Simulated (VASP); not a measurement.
# Na (P6_3/mmc) in VASP: single point with PBEsol

Aim: the single point of Na with PBEsol.

Program: VASP 6.6.1. These are calculated values, not measurements. Logs are shortened: lines on timing, memory, paths and dates and some standing lists are left out, and cuts for length are marked.

**1. The cell of the first run**

The structure is hexagonal, space group P6_3/mmc (No. 194). The conventional cell has a = 3.767 Å, b = 3.767 Å, c = 6.154 Å, α = 90.00°, β = 90.00°, γ = 120.00°. Within 4.9 Å of Na (site symmetry -6m2) lie 12 Na at 3.77 Å.

This isn't the form of Na at room conditions, which is bcc.

**2. Single point, PBEsol**

INCAR reads:

```
SYSTEM = Na
PREC     = Accurate       ! precision mode
ENCUT    = 500            ! plane-wave cutoff, eV
EDIFF    = 1E-6           ! SCF threshold, eV
ISMEAR   = -1             ! smearing method
SIGMA    = 0.0272         ! smearing width, eV
LREAL    = .False.        ! projectors in reciprocal space
LASPH    = .True.         ! aspherical terms in the spheres
NELM     = 120            ! most SCF steps
ALGO     = Normal         ! electronic algorithm
ISIF     = 2              ! what is computed and relaxed
LWAVE    = .False.        ! write WAVECAR
LCHARG   = .False.        ! write CHGCAR
GGA      = PS             ! functional
NBANDS   = 14             ! bands
GGA_COMPAT= .False.
```

KPOINTS reads:

```
Automatic mesh
0
Gamma
  8 8 6
  0 0 0
```

POSCAR reads:

```
Na
1.0
    3.7670000000      0.0000000000      0.0000000000
   -1.8835000000      3.2623176961      0.0000000000
    0.0000000000      0.0000000000      6.1540000000
Na
2
Direct
    0.3333333333      0.6666666667      0.2500000000
    0.6666666667      0.3333333333      0.7500000000
```

Potentials or basis: VASP PAW PBE potentials, release 64 (Na_pv).

Started as:

```sh
$ cat potpaw_PBE.64/Na_pv/POTCAR > POTCAR
$ mpirun -np 1 vasp_std > vasp.out
```

OUTCAR:

```text
SYSTEM = Na
   PREC = Accurate
   ENCUT = 500
   EDIFF = 1E-6
   ISMEAR = -1
   LREAL = .False.
   LASPH = .True.
   NELM = 120
   ISIF = 2
   GGA = PS

 ion  position               nearest neighbor table
   1  0.333  0.667  0.250-
   2  0.667  0.333  0.750-

  LATTYP: Found a hexagonal cell.
 ALAT       =     3.7670000000
 C/A-ratio  =     1.6336607380

  Lattice vectors:

 A1 = (   3.7670000000,   0.0000000000,   0.0000000000)
 A2 = (  -1.8835000000,   3.2623176961,   0.0000000000)
 A3 = (   0.0000000000,   0.0000000000,   6.1540000000)

Analysis of symmetry for initial positions (statically):
=====================================================================
 Subroutine PRICEL returns:
 Original cell was already a primitive cell.

 Routine SETGRP: Setting up the symmetry group for a
 hexagonal supercell.

 Subroutine GETGRP returns: Found 24 space group operations
 (whereof 12 operations were pure point group operations)
 out of a pool of 24 trial point group operations.

The static configuration has the point symmetry D_3d.
 The point group associated with its full space group is D_6h.

Analysis of symmetry for dynamics (positions and initial velocities):
=====================================================================
 Subroutine PRICEL returns:
 Original cell was already a primitive cell.

 Routine SETGRP: Setting up the symmetry group for a
 hexagonal supercell.

 Subroutine GETGRP returns: Found 24 space group operations
 (whereof 12 operations were pure point group operations)
 out of a pool of 24 trial point group operations.

The dynamic configuration has the point symmetry D_3d.
 The point group associated with its full space group is D_6h.

 Subroutine INISYM returns: Found 24 space group operations
 (whereof 12 operations are pure point group operations),
 and found     1 'primitive' translations

----------------------------------------------------------------------------------------

                                     Primitive cell

  volume of cell :      75.6274

  direct lattice vectors                    reciprocal lattice vectors
     3.767000000  0.000000000  0.000000000     0.265463233  0.153265269  0.000000000
    -1.883500000  3.262317696  0.000000000     0.000000000  0.306530538  0.000000000
     0.000000000  0.000000000  6.154000000     0.000000000  0.000000000  0.162495938

  length of vectors
     3.767000000  3.767000000  6.154000000     0.306530538  0.306530538  0.162495938

  position of ions in fractional coordinates (direct lattice)
     0.333333333  0.666666667  0.250000000
     0.666666667  0.333333333  0.750000000

  ion indices of the primitive-cell ions
   primitive index   ion index
                 1           1
                 2           2

----------------------------------------------------------------------------------------

 KPOINTS: Automatic mesh

Automatic generation of k-mesh.
 Grid dimensions read from file:
 generate k-points for:    8    8    6

 Generating k-lattice:

  Cartesian coordinates                     Fractional coordinates (reciprocal lattice)
     0.033182904  0.019158159  0.000000000     0.125000000  0.000000000  0.000000000
     0.000000000  0.038316317  0.000000000     0.000000000  0.125000000  0.000000000
     0.000000000  0.000000000  0.027082656     0.000000000  0.000000000  0.166666667

  Length of vectors
     0.038316317  0.038316317  0.027082656

  Shift w.r.t. Gamma in fractional coordinates (k-lattice)
     0.000000000  0.000000000  0.000000000

 Subroutine IBZKPT returns following result:
 ===========================================

 Found     40 irreducible k-points:

 Following reciprocal coordinates:
            Coordinates               Weight
  0.000000  0.000000  0.000000      1.000000
  0.125000  0.000000  0.000000      6.000000
  0.250000  0.000000  0.000000      6.000000
  0.375000 -0.000000  0.000000      6.000000
  0.500000  0.000000  0.000000      3.000000
  0.125000  0.125000  0.000000      6.000000
[... 16 lines left out ...]
  0.250000  0.000000  0.333333     12.000000
  0.375000 -0.000000  0.333333     12.000000
 [... further k-points ...]
   k-points           NKPTS =     40   k-points in BZ     NKDIM =     40   number of bands    NBANDS=     14
   number of dos      NEDOS =    301   number of ions     NIONS =      2
   total plane-waves  NPLWV =  37632
   dimension x,y,z NGX =    28 NGY =   28 NGZ =   48
   dimension x,y,z NGXF=    56 NGYF=   56 NGZF=   96
   ions per type =               2
   NGX,Y,Z   is equivalent  to a cutoff of  12.36, 12.36, 12.97 a.u.
   NGXF,Y,Z  is equivalent  to a cutoff of  24.71, 24.71, 25.93 a.u.
 SYSTEM =  Na
   PREC   = accura    normal or accurate (medium, high low for compatibility)
   ISTART =      0    job   : 0-new  1-cont  2-samecut
   ICHARG =      2    charge: 1-file 2-atom 10-const
   ISPIN  =      1    spin polarized calculation?
   LNONCOLLINEAR =      F non collinear calculations
   LSORBIT =      F    spin-orbit coupling
   LASPH  =      T    aspherical Exc in radial PAW
   ENCUT  =  500.0 eV  36.75 Ry    6.06 a.u.   6.87  6.87 11.22*2*pi/ulx,y,z
   NELM   =    120;   NELMIN=  2; NELMDL= -5     # of ELM steps
   EDIFF  = 0.1E-05   stopping-criterion for ELM
   LREAL  =      F    real-space projection
   EDIFFG = 0.1E-04   stopping-criterion for IOM
   NSW    =      0    number of steps for IOM
   IBRION =     -1    ionic relax: 0-MD 1-quasi-New 2-CG
   NFREE  =      0    steps in history (QN), initial steepest desc. (CG)
   ISIF   =      2    stress and relaxation
   ISYM   =      2    0-nonsym 1-usesym 2-fastsym
   POTIM  = 0.5000    time-step for ionic-motion
   TEBEG  =    0.0;   TEEND  =   0.0 temperature during run
   PSTRESS=    0.0 pullay stress
   NELECT =      14.0000    total number of electrons
   NUPDOWN=      -1.0000    fix difference up-down
   EMIN   =  10.00;   EMAX   =-10.00  energy-range for DOS
   EFERMI =   0.00;   METHOD = LEGACY
   ISMEAR =    -1;   SIGMA  =   0.03  broadening in eV -4-tet -1-fermi 0-gaus
   EFERMI_NEDOS =   21; number of points for ismear=-14 and -15
   IALGO  =     38    algorithm
   IMIX   =      4    mixing-type and parameters
     AMIX     =   0.40;   BMIX     =  1.00
     AMIX_MAG =   1.60;   BMIX_MAG =  1.00
  volume/ion in A,a.u.               =      37.81       255.18
  Fermi-wavevector in a.u.,A,eV,Ry     =   0.933020  1.763153 11.844235  0.870527
  Thomas-Fermi vector in A             =   2.059678
   LORBIT       =      0    0 simple, 1 ext, 2 COOP (PROOUT), +10 PAW based schemes
   GGA     = PS    functional components
   LHFCALC =     F    Hartree Fock is set to
   AEXX    =    0.0000 exact exchange contribution
   IVDW    =     0    specifies the selected vdW correction
   LEPSILON=     F    determine dielectric tensor
   LRPA    =     F    only Hartree local field effects (RPA)
 non-spin polarized calculation
  energy-cutoff  :      500.00
  volume of cell :       75.63
 maximum number of plane-waves:      1946
 NGX is ok and might be reduce to    28

 number of electron      14.0000011 magnetization

 Free energy of the ion-electron system (eV)
  ---------------------------------------------------
  ext. energy  EPLUGINS =         0.00000000
  ---------------------------------------------------
  free energy    TOTEN  =        -2.79576371 eV

  energy without entropy =       -2.79286853  energy(sigma->0) =       -2.79431612

 E-fermi :   0.2790     XC(G=0):  -6.4487

 val. band max:        0.1140969101   @ k =   0.2500   0.2500   0.3333
 cond. band min:       0.3268890787   @ k =   0.3750   0.1250   0.3333
 fundamental gap:      0.2127921685
 Fermi energy:         0.2789708955

 k-point     1 :       0.0000    0.0000    0.0000
  band No.  band energies     occupation
      1     -24.5805      2.00000
      2     -24.5519      2.00000
      3     -24.5519      2.00000
      4     -24.5475      2.00000
      5     -24.5473      2.00000
      6     -24.5473      2.00000
      7      -2.9875      2.00000
      8       0.7911      0.00000
      9       1.1958      0.00000
     10      10.1197      0.00000
     11      10.1197      0.00000
     12      10.4637      0.00000
     13      10.4637      0.00000
     14      10.6101      0.00000

 k-point     2 :       0.1250    0.0000    0.0000
  band No.  band energies     occupation
      1     -24.5788      2.00000
      2     -24.5555      2.00000
      3     -24.5530      2.00000
      4     -24.5510      2.00000
      5     -24.5482      2.00000
      6     -24.5479      2.00000
      7      -2.7596      2.00000
      8       0.9943      0.00000
      9       1.4169      0.00000
     10       7.5189      0.00000
     11       8.9756      0.00000
     12       9.3112      0.00000
     13      10.8814      0.00000
     14      11.3661      0.00000

 k-point     3 :       0.2500    0.0000    0.0000
  band No.  band energies     occupation
      1     -24.5745      2.00000
      2     -24.5644      2.00000
      3     -24.5599      2.00000
      4     -24.5557      2.00000
      5     -24.5501      2.00000
      6     -24.5495      2.00000
      7      -2.0820      2.00000
      8       1.6055      0.00000
      9       2.0526      0.00000
     10       4.8963      0.00000
     11       7.8558      0.00000
     12       8.0401      0.00000
     13       8.2139      0.00000
     14       9.8130      0.00000
[... 324 lines left out ...]
 k-point    23 :       0.2500    0.0000    0.3333
  band No.  band energies     occupation
      1     -24.5719      2.00000
      2     -24.5648      2.00000
      3     -24.5596      2.00000
      4     -24.5542      2.00000
      5     -24.5526      2.00000
      6     -24.5511      2.00000
      7      -1.6354      2.00000
      8      -0.3183      2.00000
      9       4.5993      0.00000
     10       5.4266      0.00000
     11       6.3753      0.00000
     12       8.2342      0.00000
     13       8.4165      0.00000
     14       9.3489      0.00000

 k-point    24 :       0.3750   -0.0000    0.3333
  band No.  band energies     occupation
      1     -24.5765      2.00000
      2     -24.5731      2.00000
      3     -24.5606      2.00000
      4     -24.5566      2.00000
      5     -24.5539      2.00000
      6     -24.5530      2.00000
      7      -0.5346      2.00000
      8       0.7490      0.00000
      9       2.9179      0.00000
     10       4.1508      0.00000
     11       5.8203      0.00000
     12       7.8534      0.00000
     13       7.9896      0.00000
     14       8.9787      0.00000

 [... further k-points ...]

------------------------ aborting loop because EDIFF is reached ----------------------------------------

  FORCE on cell =-STRESS in cart. coord.  units (eV):
  Direction    XX          YY          ZZ          XY          YZ          ZX
  --------------------------------------------------------------------------------------
  -------------------------------------------------------------------------------------
  Total       -0.0682809     -0.0682809     -0.2522668      0.0000000     -0.0000000      0.0000000
  in kB       -1.4465406     -1.4465406     -5.3443050      0.0000000     -0.0000000      0.0000000
  external PRESSURE =      -2.7457954 kB  Pullay stress =       0.0000000 kB

 VOLUME and BASIS-vectors are now :
 -----------------------------------------------------------------------------
  energy-cutoff  :      500.00
  volume of cell :       75.63
      direct lattice vectors                 reciprocal lattice vectors
     3.767000000  0.000000000  0.000000000     0.265463233  0.153265269  0.000000000
    -1.883500000  3.262317696  0.000000000     0.000000000  0.306530538  0.000000000
     0.000000000  0.000000000  6.154000000     0.000000000  0.000000000  0.162495938

 POSITION                                       TOTAL-FORCE (eV/Angst)
 -----------------------------------------------------------------------------------
     -0.00000      2.17488      1.53850        -0.000000     -0.000000      0.000000
      1.88350      1.08744      4.61550         0.000000      0.000000      0.000000
 -----------------------------------------------------------------------------------
    total drift:                                0.000000     -0.000000      0.000000

  FREE ENERGIE OF THE ION-ELECTRON SYSTEM (eV)
  ---------------------------------------------------
  free  energy   TOTEN  =        -2.7957637078 eV

  energy  without entropy=       -2.7928685304  energy(sigma->0) =       -2.79431612
```

Wall time 29 s (1 thread of Intel Xeon 8481C, shared host); peak memory 0.19 GiB.

What came out:

```yaml
Free_energy: -2.7958 eV
Pressure: -0.3 GPa
Band_gap_on_the_k_mesh: zero (bands 7 and 8 overlap by 3.86 eV)
```

Levels at points of the mesh, in eV from the Fermi level:
| k point | band 3 | band 4 | band 5 | band 6 | band 7 | band 8 | band 9 | band 10 | band 11 | band 12 |
| --- | --- | --- | --- | --- | --- | --- | --- | --- | --- | --- |
| (0.00, 0.00, 0.00) | -24.83 | -24.83 | -24.83 | -24.83 | -3.27 | 0.51 | 0.92 | 9.84 | 9.84 | 10.18 |
| (0.50, 0.00, 0.00) | -24.84 | -24.84 | -24.83 | -24.83 | 0.21 | 0.32 | 3.79 | 3.80 | 4.27 | 4.51 |
| (0.00, 0.00, 0.50) | -24.83 | -24.83 | -24.83 | -24.83 | -2.25 | -2.25 | 5.42 | 5.42 | 10.43 | 10.43 |
| (0.50, 0.00, 0.50) | -24.84 | -24.84 | -24.83 | -24.83 | 1.01 | 1.01 | 1.49 | 1.49 | 7.57 | 7.57 |

Caveat: the PAW data sets were made with another functional, which shifts forces and pressure a little.

The gap in the log of VASP goes by the Fermi energy; the results here count the filled bands.